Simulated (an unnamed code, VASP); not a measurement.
Two plane-wave programs on Cd

Contents of INCAR:

```
SYSTEM = Cd
ALGO = Normal ; EDIFF = 1E-6
ENCUT = 500 ; GGA = PE
GGA_COMPAT = .False. ; ISIF = 2
ISMEAR = 0 ; LASPH = .True.
LCHARG = .False. ; LREAL = .False.
LWAVE = .False. ; NBANDS = 19
NELM = 120 ; PREC = Accurate
SIGMA = 0.15
```

Contents of KPOINTS:

```
k-points
0
Gamma
  18 18 8
  0 0 0
```

Contents of POSCAR:

```
Cd
1.0
    2.9788725081      0.0000000000      0.0000000000
   -1.4894362540      2.5797792666      0.0000000000
    0.0000000000      0.0000000000      5.4772087500
Cd
2
Direct
    0.3333333333      0.6666666667      0.2500000000
    0.6666666667      0.3333333333      0.7500000000
```

Input for the unnamed code:

```yaml
crystal:
  lattice:
    - [2.9788725081, 0.0, 0.0]
    - [-1.489436254, 2.5797792666, 0.0]
    - [0.0, 0.0, 5.47720875]
  atoms:
    - { symbol: Cd, position: [0.3333333333, 0.6666666667, 0.25] }
    - { symbol: Cd, position: [0.6666666667, 0.3333333333, 0.75] }
basis:
  ecutwfc: 420
kpoints:
  mp_grid: { grid: [18, 18, 8] }
hamiltonian:
  xc: pbe
scf:
  occupations: { method: gaussian, width: 0.15 }
output:
  forces: true
  stress: true
  eigenvalues: true
```

Change from the starting cell: strain +0.000 along x and y, -0.025 along z, atoms carried along.

Alike in both runs: task single point; functional PBE; k mesh 18 × 18 × 8; occupations gaussian, width 0.15 eV; no spin polarisation.

|  | VASP | unnamed code |
| --- | --- | --- |
| version | VASP 6.6.1 | unnamed code |
| potentials or method | VASP PAW PBE potentials, release 64 (Cd) | scalar-relativistic, plane waves, PAW |
| plane-wave cutoff (eV) | 500 | 420 |
| valence electrons in the cell | 24 | 40 |

The unnamed code gave:

```
gap on the k mesh at the Fermi level (eV)                     : none
pressure (GPa)                                                : 4.2
traceless stress, the component that is largest in VASP (GPa) : -0.32
```

**Question.** Estimate VASP's values.

**Answer.** gap on the k mesh at the Fermi level (eV): none; pressure (GPa): 4.6; traceless stress, the component that is largest in VASP (GPa): -0.45.

A gap of «none» marks a metal or a gap that the smearing closes. VASP's potentials hold 24 valence electrons a cell and the unnamed code's 40, so a difference there can come from the potentials and not from the codes.

Run times:

- unnamed code: 6.1 s of wall time on 1 thread of an Arm Neoverse V2, started by `dft run input.yaml --threads 1 --pin off --max-ram 2560MiB --backend cpu --events-out ev --progress --plain --runs-dir out`.

Each time is that of a single run on a shared host, so it is rough. A run may also have computed things that aren't shown. The unnamed code was a development build.
